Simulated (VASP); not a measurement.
Set up this calculation in VASP 6.6.1, as the native input.

* Task: single point
* Functional: BLYP
* Dispersion: D4
* Potentials or basis: VASP PAW PBE potentials, release 64 (Zr_sv)
* Cutoff: 500 eV
* k mesh: 10 × 10 × 10
* Occupations: methfessel-paxton, width 0.01 eV
* Spin: non-collinear spin, typed start
* Starting moments: [[0.289, 0.289, 0.289]] μB
* Dipole correction: no
* Further INCAR settings: ALGO = Normal; EDIFF = 1e-06; NBANDS = 23

The structure of Zr lies in POSCAR:

```
Zr
1.0
   -1.8239120000      1.8027190000      1.7867520000
    1.8280860000     -1.8169300000      1.8051380000
    1.8222930000      1.8153120000     -1.8009640000
Zr
1
Direct
   -0.0133620000      0.0148890000     -0.0059490000
```

This cell differs from its parent crystal: the cell strained at random.

These files were run (other wordings do the same):

INCAR

```
SYSTEM = Zr
PREC = Accurate ; ENCUT = 500
EDIFF = 1E-6 ; ISMEAR = 1
SIGMA = 0.01 ; LREAL = .False.
LASPH = .True. ; NELM = 200
ALGO = Normal ; ISIF = 2
LWAVE = .False. ; LCHARG = .False.
LNONCOLLINEAR = .True. ; MAGMOM = 0.289 0.289 0.289
LORBIT = 11 ; LMAXMIX = 4
GGA = B5 ; ALDAX = 1.0
AGGAX = 1.0 ; AGGAC = 1.0
ALDAC = 0.0 ; IVDW = 13
VDW_S6 = 1.0 ; VDW_S8 = 2.34076671
VDW_A1 = 0.44488865 ; VDW_A2 = 4.0933009
NBANDS = 23 ; GGA_COMPAT = .False.
KPAR = 4
```

KPOINTS

```
regular mesh
0
Gamma
  10 10 10
  0 0 0
```

Potentials or basis: VASP PAW PBE potentials, release 64 (Zr_sv).

Launch:

```console
$ cat potpaw_PBE.64/Zr_sv/POTCAR > POTCAR
$ mpirun -np 4 vasp_ncl > vasp.out
```

It gave:

```yaml
Pressure: -3.2 GPa
Band_gap_on_the_k_mesh: zero (bands 12 and 13 overlap by 1.54 eV)
Net_moment: 0.00 μB per cell
Valence_electrons_inside_the_program's_atomic_spheres: Zr 9.89
Dispersion_energy_per_atom: -0.365 eV
```

Caveat: the cell differs from its parent crystal (the cell strained at random); the cell stands under tension; the PAW data sets were made with another functional, which shifts forces and pressure a little.

Run time: 60 s on 4 MPI ranks on AMD EPYC 9R45 96-Core Processor (Zen 5), with other jobs on the host, peak memory 0.44 GiB a rank.
